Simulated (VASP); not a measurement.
# SnSe2 (P-3m1) in VASP: further runs

The runs below take SnSe2 through single point, with PBE+D3(BJ).

Everything below comes from runs of VASP 6.6.1. Logs are shortened: lines on timing, memory, paths and dates and some standing lists are left out, and cuts for length are marked.

### 1 The cell of the first run

It takes space group P-3m1 (No. 164, trigonal). Conventional cell: a = 3.839 Å, b = 3.839 Å, c = 12.273 Å, α = 90.00°, β = 90.00°, γ = 120.00°. Sn (site symmetry 3m) has 6 Se at 2.73 Å within 3.6 Å. Se (site symmetry 3m) has 3 Sn at 2.73 Å within 3.6 Å. Within 3.6 Å of Se (site symmetry 3m) lie 3 Sn at 2.73 Å and 3 Se at 3.59 Å.

### 2 Single point, PBE+D3(BJ) (the distance across one plane changed)

Input file INCAR:

```
PREC = Accurate
ENCUT = 520
EDIFF = 1E-6
ISMEAR = 0
SIGMA = 0.03
LREAL = False
LASPH = True
NELM = 100
ALGO = Normal
ISIF = 2
LWAVE = False
LCHARG = False
GGA = PE
IVDW = 12
NBANDS = 35
```

Input file KPOINTS:

```
Automatic mesh
0
Gamma
  10 10 3
```

Input file POSCAR:

```
SnSe2
1.0
   -3.8390485956      0.0000000000      0.0000000000
   -1.9195242978     -3.3247136102      0.0000000000
    0.0000000000      0.0000000000     12.2732622210
Sn Se
2 4
Direct
    0.0000000000      0.0000000000      0.7347228881
    0.0000000000      0.0000000000      0.2449076294
    0.3333333333      0.3333333333      0.8645988715
    0.3333333333      0.3333333333      0.3747836127
    0.6666666667      0.6666666667      0.1150316460
    0.6666666667      0.6666666667      0.6048469048
```

Potentials or basis: VASP PAW PBE potentials, release 64 (Sn_d, Se).

Launch:

```sh
$ cat potpaw_PBE.64/Sn_d/POTCAR potpaw_PBE.64/Se/POTCAR > POTCAR
$ mpirun -np 1 vasp_std > vasp.out
```

OUTCAR:

```text
PREC = Accurate
   ENCUT = 520
   EDIFF = 1E-6
   ISMEAR = 0
   LREAL = False
   LASPH = True
   NELM = 100
   ISIF = 2
   GGA = PE
   IVDW = 12
 IVDW          = 12

 ion  position               nearest neighbor table
   1  0.000  0.000  0.735-   6 2.73   6 2.73   6 2.73   3 2.73   3 2.73   3 2.73
   2  0.000  0.000  0.245-   4 2.73   4 2.73   4 2.73   5 2.73   5 2.73   5 2.73
   3  0.333  0.333  0.865-   1 2.73   1 2.73   1 2.73
   4  0.333  0.333  0.375-   2 2.73   2 2.73   2 2.73
   5  0.667  0.667  0.115-   2 2.73   2 2.73   2 2.73
   6  0.667  0.667  0.605-   1 2.73   1 2.73   1 2.73

  LATTYP: Found a hexagonal cell.
 ALAT       =     3.8390485956
 C/A-ratio  =     3.1969541190

  Lattice vectors:

 A1 = (   1.9195242978,   3.3247136102,   0.0000000000)
 A2 = (  -3.8390485956,   0.0000000000,   0.0000000000)
 A3 = (   0.0000000000,   0.0000000000,  12.2732622210)

Analysis of symmetry for initial positions (statically):
=====================================================================
 Subroutine PRICEL returns:
 Original cell was already a primitive cell.

 Routine SETGRP: Setting up the symmetry group for a
 hexagonal supercell.

 Subroutine GETGRP returns: Found 12 space group operations
 (whereof  6 operations were pure point group operations)
 out of a pool of 24 trial point group operations.

The static configuration has the point symmetry C_3v.
 The point group associated with its full space group is D_3d.

Analysis of symmetry for dynamics (positions and initial velocities):
=====================================================================
 Subroutine PRICEL returns:
 Original cell was already a primitive cell.

 Routine SETGRP: Setting up the symmetry group for a
 hexagonal supercell.

 Subroutine GETGRP returns: Found 12 space group operations
 (whereof  6 operations were pure point group operations)
 out of a pool of 24 trial point group operations.

The dynamic configuration has the point symmetry C_3v.
 The point group associated with its full space group is D_3d.

 Subroutine INISYM returns: Found 12 space group operations
 (whereof  6 operations are pure point group operations),
 and found     1 'primitive' translations

----------------------------------------------------------------------------------------

                                     Primitive cell

  volume of cell :     156.6527

  direct lattice vectors                    reciprocal lattice vectors
    -3.839048596  0.000000000  0.000000000    -0.260481204  0.150388893  0.000000000
    -1.919524298 -3.324713610  0.000000000     0.000000000 -0.300777786  0.000000000
     0.000000000  0.000000000 12.273262221     0.000000000  0.000000000  0.081477930

  length of vectors
     3.839048596  3.839048596 12.273262221     0.300777786  0.300777786  0.081477930

  position of ions in fractional coordinates (direct lattice)
     0.000000000  0.000000000  0.734722888
     0.000000000  0.000000000  0.244907629
     0.333333333  0.333333333  0.864598872
     0.333333333  0.333333333  0.374783613
     0.666666667  0.666666667  0.115031646
     0.666666667  0.666666667  0.604846905

  ion indices of the primitive-cell ions
   primitive index   ion index
                 1           1
                 2           2
                 3           3
                 4           4
                 5           5
                 6           6

----------------------------------------------------------------------------------------

 KPOINTS: Automatic mesh

Automatic generation of k-mesh.
 Grid dimensions read from file:
 generate k-points for:   10   10    3

 Generating k-lattice:

  Cartesian coordinates                     Fractional coordinates (reciprocal lattice)
    -0.026048120  0.015038889  0.000000000     0.100000000  0.000000000  0.000000000
     0.000000000 -0.030077779  0.000000000     0.000000000  0.100000000  0.000000000
     0.000000000  0.000000000  0.027159310     0.000000000  0.000000000  0.333333333

  Length of vectors
     0.030077779  0.030077779  0.027159310

  Shift w.r.t. Gamma in fractional coordinates (k-lattice)
     0.000000000  0.000000000  0.000000000

 Subroutine IBZKPT returns following result:
 ===========================================

 Found     36 irreducible k-points:

 Following reciprocal coordinates:
            Coordinates               Weight
  0.000000  0.000000  0.000000      1.000000
  0.100000 -0.000000  0.000000      6.000000
  0.200000 -0.000000  0.000000      6.000000
  0.300000 -0.000000  0.000000      6.000000
  0.400000 -0.000000  0.000000      6.000000
  0.500000 -0.000000  0.000000      3.000000
[... 16 lines left out ...]
  0.400000  0.400000  0.333333      6.000000
  0.500000 -0.000000  0.333333      6.000000
 [... further k-points ...]
   k-points           NKPTS =     36   k-points in BZ     NKDIM =     36   number of bands    NBANDS=     35
   number of dos      NEDOS =    301   number of ions     NIONS =      6
   total plane-waves  NPLWV =  86400
   dimension x,y,z NGX =    30 NGY =   30 NGZ =   96
   dimension x,y,z NGXF=    60 NGYF=   60 NGZF=  192
   ions per type =               2   4
   NGX,Y,Z   is equivalent  to a cutoff of  12.99, 12.99, 13.00 a.u.
   NGXF,Y,Z  is equivalent  to a cutoff of  25.98, 25.98, 26.01 a.u.
 SYSTEM =  unknown system
   PREC   = accura    normal or accurate (medium, high low for compatibility)
   ISTART =      0    job   : 0-new  1-cont  2-samecut
   ICHARG =      2    charge: 1-file 2-atom 10-const
   ISPIN  =      1    spin polarized calculation?
   LNONCOLLINEAR =      F non collinear calculations
   LSORBIT =      F    spin-orbit coupling
   LASPH  =      T    aspherical Exc in radial PAW
   ENCUT  =  520.0 eV  38.22 Ry    6.18 a.u.   7.14  7.14 22.82*2*pi/ulx,y,z
   NELM   =    100;   NELMIN=  2; NELMDL= -5     # of ELM steps
   EDIFF  = 0.1E-05   stopping-criterion for ELM
   LREAL  =      F    real-space projection
   EDIFFG = 0.1E-04   stopping-criterion for IOM
   NSW    =      0    number of steps for IOM
   IBRION =     -1    ionic relax: 0-MD 1-quasi-New 2-CG
   NFREE  =      0    steps in history (QN), initial steepest desc. (CG)
   ISIF   =      2    stress and relaxation
   ISYM   =      2    0-nonsym 1-usesym 2-fastsym
   POTIM  = 0.5000    time-step for ionic-motion
   TEBEG  =    0.0;   TEEND  =   0.0 temperature during run
   PSTRESS=    0.0 pullay stress
   NELECT =      52.0000    total number of electrons
   NUPDOWN=      -1.0000    fix difference up-down
   EMIN   =  10.00;   EMAX   =-10.00  energy-range for DOS
   EFERMI =   0.00;   METHOD = LEGACY
   ISMEAR =     0;   SIGMA  =   0.03  broadening in eV -4-tet -1-fermi 0-gaus
   EFERMI_NEDOS =   21; number of points for ismear=-14 and -15
   IALGO  =     38    algorithm
   IMIX   =      4    mixing-type and parameters
     AMIX     =   0.40;   BMIX     =  1.00
     AMIX_MAG =   1.60;   BMIX_MAG =  1.00
  volume/ion in A,a.u.               =      26.11       176.19
  Fermi-wavevector in a.u.,A,eV,Ry     =   1.133522  2.142046 17.481750  1.284872
  Thomas-Fermi vector in A             =   2.270225
   LORBIT       =      0    0 simple, 1 ext, 2 COOP (PROOUT), +10 PAW based schemes
   GGA     = PE    functional components
   LHFCALC =     F    Hartree Fock is set to
   AEXX    =    0.0000 exact exchange contribution
   IVDW    =    12    specifies the selected vdW correction
   LEPSILON=     F    determine dielectric tensor
   LRPA    =     F    only Hartree local field effects (RPA)
 non-spin polarized calculation
 Gauss-broadening in eV      SIGMA  =   0.03
  energy-cutoff  :      520.00
  volume of cell :      156.65
 maximum number of plane-waves:      4245
 NGX is ok and might be reduce to    30

 number of electron      51.9999998 magnetization

 Free energy of the ion-electron system (eV)
  ---------------------------------------------------
  ext. energy  EPLUGINS =         0.00000000
  ---------------------------------------------------
  free energy    TOTEN  =       -23.64921744 eV

  energy without entropy =      -23.64921744  energy(sigma->0) =      -23.64921744

 E-fermi :   4.2742     XC(G=0):  -9.4414

 val. band max:        4.1162310063   @ k =   0.2000   0.1000   0.0000
 cond. band min:       4.6391060397   @ k =   0.4000  -0.0000   0.3333
 fundamental gap:      0.5228750335
 Fermi energy:         4.2741988006

 k-point     1 :       0.0000    0.0000    0.0000
  band No.  band energies     occupation
      1     -17.1916      2.00000
      2     -17.1916      2.00000
      3     -17.1916      2.00000
      4     -17.1916      2.00000
      5     -17.1568      2.00000
      6     -17.1567      2.00000
[... 27 lines left out ...]
     34       8.6713      0.00000
     35      11.7100      0.00000

 k-point     2 :       0.1000   -0.0000    0.0000
  band No.  band energies     occupation
      1     -17.1952      2.00000
      2     -17.1952      2.00000
      3     -17.1880      2.00000
      4     -17.1880      2.00000
      5     -17.1543      2.00000
      6     -17.1542      2.00000
[... 27 lines left out ...]
     34       8.8369      0.00000
     35      11.4703      0.00000

 k-point     3 :       0.2000   -0.0000    0.0000
  band No.  band energies     occupation
      1     -17.2062      2.00000
      2     -17.2061      2.00000
      3     -17.1799      2.00000
      4     -17.1799      2.00000
      5     -17.1553      2.00000
      6     -17.1553      2.00000
[... 27 lines left out ...]
     34       9.6336      0.00000
     35      10.7834      0.00000
[... 723 lines left out ...]
 k-point    23 :       0.4000    0.4000    0.3333
  band No.  band energies     occupation
      1     -17.2339      2.00000
      2     -17.2338      2.00000
      3     -17.1709      2.00000
      4     -17.1709      2.00000
      5     -17.1662      2.00000
      6     -17.1662      2.00000
[... 27 lines left out ...]
     34       9.8222      0.00000
     35      10.0179      0.00000

 k-point    24 :       0.5000   -0.0000    0.3333
  band No.  band energies     occupation
      1     -17.2388      2.00000
      2     -17.2387      2.00000
      3     -17.1705      2.00000
      4     -17.1705      2.00000
      5     -17.1679      2.00000
      6     -17.1679      2.00000
[... 27 lines left out ...]
     34       9.8661      0.00000
     35       9.9149      0.00000

 [... further k-points ...]

------------------------ aborting loop because EDIFF is reached ----------------------------------------

 Edisp (eV)   -2.13678

 E8    (eV) :    -0.9352

  FORCE on cell =-STRESS in cart. coord.  units (eV):
  Direction    XX          YY          ZZ          XY          YZ          ZX
  --------------------------------------------------------------------------------------
  -------------------------------------------------------------------------------------
  Total      -0.12769    -0.12769    -0.27348    -0.00000    -0.00000     0.00000
  in kB      -1.30596    -1.30596    -2.79708    -0.00000    -0.00000     0.00000
  external pressure =       -1.80 kB  Pullay stress =        0.00 kB

 VOLUME and BASIS-vectors are now :
 -----------------------------------------------------------------------------
  energy-cutoff  :      520.00
  volume of cell :      156.65
      direct lattice vectors                 reciprocal lattice vectors
    -3.839048596  0.000000000  0.000000000    -0.260481204  0.150388893  0.000000000
    -1.919524298 -3.324713610  0.000000000     0.000000000 -0.300777786  0.000000000
     0.000000000  0.000000000 12.273262221     0.000000000  0.000000000  0.081477930

 POSITION                                       TOTAL-FORCE (eV/Angst)
 -----------------------------------------------------------------------------------
      0.00000      0.00000      9.01745         0.000000     -0.000000      0.022091
      0.00000      0.00000      3.00582        -0.000000      0.000000     -0.022091
     -1.91952     -1.10824     10.61145         0.000000     -0.000000      0.063874
     -1.91952     -1.10824      4.59982        -0.000000     -0.000000      0.020376
     -3.83905     -2.21648      1.41181        -0.000000      0.000000     -0.063874
     -3.83905     -2.21648      7.42344         0.000000      0.000000     -0.020376
 -----------------------------------------------------------------------------------
    total drift:                               -0.000000     -0.000000      0.000081

  FREE ENERGIE OF THE ION-ELECTRON SYSTEM (eV)
  ---------------------------------------------------
  free  energy   TOTEN  =       -25.7859938010 eV

  energy  without entropy=      -25.7859938010  energy(sigma->0) =      -25.78599380
```

Run time: 2.3 min. Hardware: 1 thread of Intel Xeon 6975P-C (Granite Rapids), shared host; peak memory 0.37 GiB.

Results:

| Quantity | Value |
| --- | --- |
| Free energy | -25.7860 eV |
| Pressure | -0.2 GPa |
| Largest force | 0.064 eV/Å |
| Band gap on the k mesh | 0.52 eV |
| Dispersion energy per atom | -0.356 eV |

Forces in eV/Å, atoms in the order of the input:
```
Sn   0.000  0.000  0.022
Sn   0.000  0.000 -0.022
Se   0.000  0.000  0.064
Se   0.000  0.000  0.020
Se   0.000  0.000 -0.064
Se   0.000  0.000 -0.020
```

Stress tensor (GPa, compression positive):
```
-0.13  0.00  0.00
 0.00 -0.13  0.00
 0.00  0.00 -0.28
```

Caveat: the cell differs from its parent crystal (the distance across one plane changed); semilocal functionals underestimate gaps, and a narrow one can read as zero; spin-orbit coupling is left out, which moves the levels of the heavy elements. A k mesh can miss the band edges.

### 3 Single point, PBE+D3(BJ) (the distance across one plane changed)

Input file INCAR:

```
  PREC = Accurate
  ENCUT = 520
  EDIFF = 1E-6
  ISMEAR = 0
  SIGMA = 0.03
  LREAL = False
  LASPH = True
  NELM = 60
  ALGO = Normal
  ISIF = 2
  LWAVE = False
  LCHARG = False
  GGA = PE
  IVDW = 12
  NBANDS = 35
```

Input file KPOINTS:

```
regular mesh
0
Gamma
  10 10 3
```

Input file POSCAR:

```
SnSe2
1.0
   -3.8390485956      0.0000000000      0.0000000000
   -1.9195242978     -3.3247136102      0.0000000000
    0.0000000000      0.0000000000     12.5232622210
Sn Se
2 4
Direct
    0.0000000000      0.0000000000      0.7200557256
    0.0000000000      0.0000000000      0.2400185752
    0.3333333333      0.3333333333      0.8473390143
    0.3333333333      0.3333333333      0.3673018638
    0.6666666667      0.6666666667      0.1127352866
    0.6666666667      0.6666666667      0.5927724370
```

Potentials or basis: VASP PAW PBE potentials, release 64 (Sn_d, Se).

Launch:

```sh
$ cat potpaw_PBE.64/Sn_d/POTCAR potpaw_PBE.64/Se/POTCAR > POTCAR
$ mpirun -np 1 vasp_std > vasp.out
```

It took 2.5 min on 1 thread of Intel Xeon 6975P-C (Granite Rapids), shared host; peak memory 0.37 GiB.

The run converged. Its results:

* Free energy: -25.7623 eV
* Pressure: -0.3 GPa
* Largest force: 0.091 eV/Å
* Band gap on the k mesh: 0.59 eV (least direct gap 0.94 eV)
* Dispersion energy per atom: -0.349 eV

Forces on the atoms (eV/Å):
```
Sn   0.000  0.000  0.031
Sn   0.000  0.000 -0.031
Se   0.000  0.000  0.091
Se   0.000  0.000  0.025
Se   0.000  0.000 -0.091
Se   0.000  0.000 -0.025
```

Stress tensor (GPa, compression positive):
```
-0.22  0.00  0.00
 0.00 -0.22  0.00
 0.00  0.00 -0.45
```

Levels at points of the mesh, in eV from the valence-band top:
```csv
k point,band 22,band 23,band 24,band 25,band 26,band 27,band 28,band 29,band 30,band 31
"(0.00, 0.00, 0.00)",-0.32,-0.32,-0.18,-0.15,-0.15,0.91,2.38,2.94,3.07,4.33
"(0.50, 0.00, 0.00)",-2.01,-1.32,-0.86,-0.71,-0.28,0.66,1.12,3.69,4.09,4.65
```

Caveat: the cell differs from its parent crystal (the distance across one plane changed); semilocal functionals underestimate gaps, and a narrow one can read as zero; spin-orbit coupling is left out, which moves the levels of the heavy elements.

### 4 Single point, PBE+D3(BJ) (the distance across one plane changed)

Input file INCAR:

```
PREC = Accurate ; ENCUT = 520
EDIFF = 1E-6 ; ISMEAR = 0
SIGMA = 0.03 ; LREAL = F
LASPH = T ; NELM = 100
ALGO = Normal ; ISIF = 2
LWAVE = F ; LCHARG = T
GGA = PE ; IVDW = 12
LELF = T ; LVHAR = T
NBANDS = 35
```

Input file KPOINTS:

```
Automatic mesh
0
Gamma
  10 10 3
```

Input file POSCAR:

```
SnSe2
1.0
   -3.8390485956      0.0000000000      0.0000000000
   -1.9195242978     -3.3247136102      0.0000000000
    0.0000000000      0.0000000000     12.7732622210
Sn Se
2 4
Direct
    0.0000000000      0.0000000000      0.7059626985
    0.0000000000      0.0000000000      0.2353208995
    0.3333333333      0.3333333333      0.8307547815
    0.3333333333      0.3333333333      0.3601129825
    0.6666666667      0.6666666667      0.1105288164
    0.6666666667      0.6666666667      0.5811706154
```

Launch:

```sh
$ cat potpaw_PBE.64/Sn_d/POTCAR potpaw_PBE.64/Se/POTCAR > POTCAR
$ mpirun -np 1 vasp_std > vasp.out
```

It took 2.6 min on 1 thread of Intel Xeon 6975P-C (Granite Rapids), shared host; peak memory 0.37 GiB.

The run converged. Its results:

- Free energy: -25.7328 eV
- Pressure: -0.3 GPa
- Largest force: 0.101 eV/Å
- Band gap on the k mesh: 0.64 eV (least direct gap 0.94 eV)
- Dispersion energy per atom: -0.343 eV

Forces on the atoms (eV/Å):
```
Sn   0.000  0.000  0.034
Sn   0.000  0.000 -0.034
Se   0.000  0.000  0.101
Se   0.000  0.000  0.028
Se   0.000  0.000 -0.101
Se   0.000  0.000 -0.028
```

Stress tensor (GPa, compression positive):
```
-0.25  0.00  0.00
 0.00 -0.25  0.00
 0.00  0.00 -0.52
```

Levels at points of the mesh, in eV from the valence-band top:
| k point | band 23 | band 24 | band 25 | band 26 | band 27 | band 28 | band 29 | band 30 |
| --- | --- | --- | --- | --- | --- | --- | --- | --- |
| (0.00, 0.00, 0.00) | -0.26 | -0.24 | -0.11 | -0.11 | 0.98 | 2.36 | 2.99 | 3.11 |
| (0.50, 0.00, 0.00) | -1.22 | -0.78 | -0.64 | -0.26 | 0.68 | 1.12 | 3.75 | 4.15 |

Caveat: the cell differs from its parent crystal (the distance across one plane changed); semilocal functionals underestimate gaps, and a narrow one can read as zero; spin-orbit coupling is left out, which moves the levels of the heavy elements.

### 5 The runs side by side

```tsv
cell	gap on the mesh (eV)	pressure (GPa)	largest force (eV/Å)
a = 3.839, b = 3.839, c = 12.273 Å, angles 90.0, 90.0, 60.0°, 6 atoms	0.52	-0.2	0.06
a = 3.839, b = 3.839, c = 12.523 Å, angles 90.0, 90.0, 60.0°, 6 atoms	0.59	-0.3	0.09
a = 3.839, b = 3.839, c = 12.773 Å, angles 90.0, 90.0, 60.0°, 6 atoms	0.64	-0.3	0.10
```

Alike in all rows: task single point; level PBE+D3(BJ); potentials or basis VASP PAW PBE potentials, release 64 (Sn_d, Se); no spin polarisation; k mesh 10 × 10 × 3; cutoff (eV) 520; smearing gaussian 0.03 eV.

Caveats: semilocal functionals underestimate gaps, and a narrow one can read as zero; spin-orbit coupling is left out, which moves the levels of the heavy elements.

Total energies depend on the potentials used, so only differences within one code and one set of settings carry meaning.
